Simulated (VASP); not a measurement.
A run of VASP 6.6.1 is set up as follows.

The input INCAR:

```
  PREC = Accurate
  ENCUT = 520
  EDIFF = 1E-7
  ISMEAR = 0
  SIGMA = 0.1
  LREAL = F
  LASPH = T
  NELM = 80
  ALGO = Normal
  ISIF = 2
  LWAVE = F
  LCHARG = F
  GGA = PS
  IVDW = 12
  NBANDS = 28
```

Contents of KPOINTS:

```
regular mesh
0
Gamma
  12 12 10
```

File POSCAR:

```
SnO
1.0
    3.7706269926      0.0000000000      0.0000000000
    0.0000000000      3.7706269926      0.0000000000
    0.0000000000      0.0000000000      4.5628964850
Sn O
2 2
Direct
    0.5000000000      0.0000000000      0.2532510023
    0.0000000000      0.5000000000      0.7467489977
    0.0000000000      0.0000000000      0.0000000000
    0.5000000000      0.5000000000      0.0000000000
```

Potentials or basis: VASP PAW PBE potentials, release 64 (Sn_d, O).

The run is started by

```bash
$ cat potpaw_PBE.64/Sn_d/POTCAR potpaw_PBE.64/O/POTCAR > POTCAR
$ mpirun -np 1 vasp_std > vasp.out
```

Estimate the pressure.

0.3 GPa.

What does it give for the largest force?

0.087 eV/Å.

Estimate the band gap on the k mesh.

zero (bands 20 and 21 overlap by 0.47 eV).

Forces on the atoms (eV/Å):
```
Sn   0.000  0.000  0.087
Sn   0.000  0.000 -0.087
O    0.000  0.000  0.000
O    0.000  0.000  0.000
```

Caveat: semilocal functionals underestimate gaps, and a narrow one can read as zero; the PAW data sets were made with another functional, which shifts forces and pressure a little; spin-orbit coupling is left out, which moves the levels of the heavy elements.

Run time: the PBEsol+D3(BJ) single point behind this (4 atoms in its input) took 2.2 min of wall time on one MPI rank of Intel Xeon 6975P-C (Granite Rapids). The host was shared with other jobs, which can slow a run.
